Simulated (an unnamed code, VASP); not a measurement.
Two plane-wave programs on Be7S

Contents of INCAR:

```
PREC     = Accurate       # precision mode
ENCUT    = 600            # plane-wave cutoff, eV
EDIFF    = 1E-7           # SCF threshold, eV
ISMEAR   = 0              # smearing method
SIGMA    = 0.2            # smearing width, eV
LREAL    = F              # projectors in reciprocal space
LASPH    = T              # aspherical terms in the spheres
NELM     = 120            # most SCF steps
ALGO     = Normal         # electronic algorithm
ISIF     = 3              # what is computed and relaxed
LWAVE    = F              # write WAVECAR
LCHARG   = F              # write CHGCAR
GGA      = PE             # functional
IBRION   = 2              # ionic algorithm
NSW      = 36             # ionic steps
EDIFFG   = -0.08          # ionic threshold
GGA_COMPAT= F            
NELMIN   = 4
```

The input KPOINTS:

```
Automatic mesh
0
Gamma
  4 4 4
```

The input POSCAR:

```
Be7S
1.0
    4.3216015100      0.0000000000      0.0000000000
   -2.1608007500      3.7426166900      0.0000000000
    0.0000000000      0.0000000000      4.7423346800
Be S
7 1
Direct
    0.5000000000      0.0000000000      0.7453063100
    0.0000000000      0.5000000000      0.7453063100
    0.5000000000      0.5000000000      0.7453063100
    0.0000000000      0.5000000000      0.2546936900
    0.5000000000      0.0000000000      0.2546936900
    0.5000000000      0.5000000000      0.2546936900
    0.0000000000      0.0000000000      0.0000000000
    0.0000000000      0.0000000000      0.5000000000
```

Input for the unnamed code:

```yaml
crystal:
  lattice:
    - [4.32160151, 0.0, 0.0]
    - [-2.16080075, 3.74261669, 0.0]
    - [0.0, 0.0, 4.74233468]
  atoms:
    - { symbol: Be, position: [0.5, 0.0, 0.74530631] }
    - { symbol: Be, position: [0.0, 0.5, 0.74530631] }
    - { symbol: Be, position: [0.5, 0.5, 0.74530631] }
    - { symbol: Be, position: [0.0, 0.5, 0.25469369] }
    - { symbol: Be, position: [0.5, 0.0, 0.25469369] }
    - { symbol: Be, position: [0.5, 0.5, 0.25469369] }
    - { symbol: Be, position: [0.0, 0.0, 0.0] }
    - { symbol: S, position: [0.0, 0.0, 0.5] }
basis:
  ecutwfc: 420
kpoints:
  mp_grid: { grid: [4, 4, 4] }
hamiltonian:
  xc: pbe
scf:
  occupations: { method: gaussian, width: 0.2 }
  lower_state_search: "off"
output:
  forces: true
  stress: true
  eigenvalues: true
relax:
  adjacent_minimum: "off"
  f_tol: 0.08
  max_steps: 16
  cell: { stress_tol: 0.8 }
```

Alike in both runs: task relaxation of cell and atoms; functional PBE; k mesh 4 × 4 × 4; occupations gaussian, width 0.2 eV; no spin polarisation.

|  | VASP | unnamed code |
| --- | --- | --- |
| version | VASP 6.6.1 | unnamed code |
| potentials or method | VASP PAW PBE potentials, release 64 (Be, S) | scalar-relativistic, plane waves, PAW |
| plane-wave cutoff (eV) | 600 | 420 |
| valence electrons in the cell | 20 | 20 |

The unnamed code gave:

```
gap on the k mesh at the Fermi level, each at its own relaxed structure (eV)  : 0.42
relaxed volume (Å³/atom)                                                      : 10.47
relaxed length of the cell vector where the two differ most in proportion (Å) : 4.177
```

**Question.** Which values does VASP return?

**Answer.** gap on the k mesh at the Fermi level, each at its own relaxed structure (eV): 0.36; relaxed volume (Å³/atom): 10.53; relaxed length of the cell vector where the two differ most in proportion (Å): 4.198.

Cost of the runs:

|  | unnamed code | VASP |
| --- | --- | --- |
| wall time | 11 s | not given |
| run on | 1 thread | 1 core |
| processor | AMD EPYC 7R43 (Zen 3) | Intel Xeon 8259CL |
| launch command | `dft run input.yaml --threads 1 --pin off --max-ram 2560MiB --backend cpu --events-out ev --progress --plain --runs-dir out` | `mpirun -np 1 vasp_std > vasp.out` |

Each time is that of a single run on a shared host, so it is rough. The unnamed code's time covers its whole relaxation, of 9 steps. The unnamed code was a development build.
